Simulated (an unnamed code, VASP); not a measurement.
LuH4 in VASP and in the unnamed code

File INCAR:

```
SYSTEM = LuH4
PREC = Accurate ; ENCUT = 520
EDIFF = 1E-6 ; ISMEAR = 0
SIGMA = 0.1 ; LREAL = .False.
LASPH = .True. ; NELM = 80
ALGO = Normal ; ISIF = 2
LWAVE = .False. ; LCHARG = .False.
GGA = PE ; NBANDS = 22
```

The input KPOINTS:

```
regular mesh
0
Gamma
  6 6 6
  0 0 0
```

Contents of POSCAR:

```
LuH4
1.0
   -2.3213344500      2.3213344500      2.3213344500
    2.3213344500     -2.3213344500      2.3213344500
    2.3213344500      2.3213344500     -2.3213344500
Lu H
1 4
Direct
    0.0000000000      0.0000000000      0.0000000000
    0.4421129000      0.4421129000      0.4421129000
    0.0000000000      0.0000000000      0.5578871000
    0.0000000000      0.5578871000      0.0000000000
    0.5578871000      0.0000000000      0.0000000000
```

Input for the unnamed code:

```yaml
crystal:
  lattice:
    - [-2.32133445, 2.32133445, 2.32133445]
    - [2.32133445, -2.32133445, 2.32133445]
    - [2.32133445, 2.32133445, -2.32133445]
  atoms:
    - { symbol: Lu, position: [0.0, 0.0, 0.0] }
    - { symbol: H, position: [0.4421129, 0.4421129, 0.4421129] }
    - { symbol: H, position: [0.0, 0.0, 0.5578871] }
    - { symbol: H, position: [0.0, 0.5578871, 0.0] }
    - { symbol: H, position: [0.5578871, 0.0, 0.0] }
basis:
  ecutwfc: 420
kpoints:
  mp_grid: { grid: [6, 6, 6] }
hamiltonian:
  xc: pbe
scf:
  occupations: { method: gaussian, width: 0.1 }
  lower_state_search: "off"
output:
  forces: true
  stress: true
  eigenvalues: true
```

Alike in both runs: task single point; functional PBE; k mesh 6 × 6 × 6; occupations gaussian, width 0.1 eV; no spin polarisation.

|  | VASP | unnamed code |
| --- | --- | --- |
| version | VASP 6.6.1 | unnamed code |
| potentials or method | VASP PAW PBE potentials, release 64 (Lu, H) | scalar-relativistic, plane waves, PAW |
| plane-wave cutoff (eV) | 520 | 420 |
| valence electrons in the cell | 29 | 29 |

```tsv
	VASP	unnamed code	unnamed code less VASP
gap on the k mesh at the Fermi level (eV)	none	none	-
pressure (GPa)	12.4	11.9	-0.49
rms of the force components (eV/Å)	1.425	1.405	-0.0203
```

Atom by atom the forces differ by 0.020 eV/Å (rms over components). A gap of «none» marks a metal or a gap that the smearing closes.

Spin-orbit coupling is off throughout.

Run times:

|  | VASP | unnamed code |
| --- | --- | --- |
| wall time | not given | 2 s |
| run on | 1 core | 1 thread |
| processor | Intel Xeon Platinum 8124M (Skylake/Cascade Lake) | Arm Neoverse V2 |
| launch command | `mpirun -np 1 vasp_std > vasp.out` | `dft run input.yaml --threads 1 --pin off --max-ram 2560MiB --backend cpu --events-out ev --progress --plain --runs-dir out` |

Each time is that of a single run on a shared host, so it is rough. A run may also have computed things that aren't shown. The unnamed code was a development build.
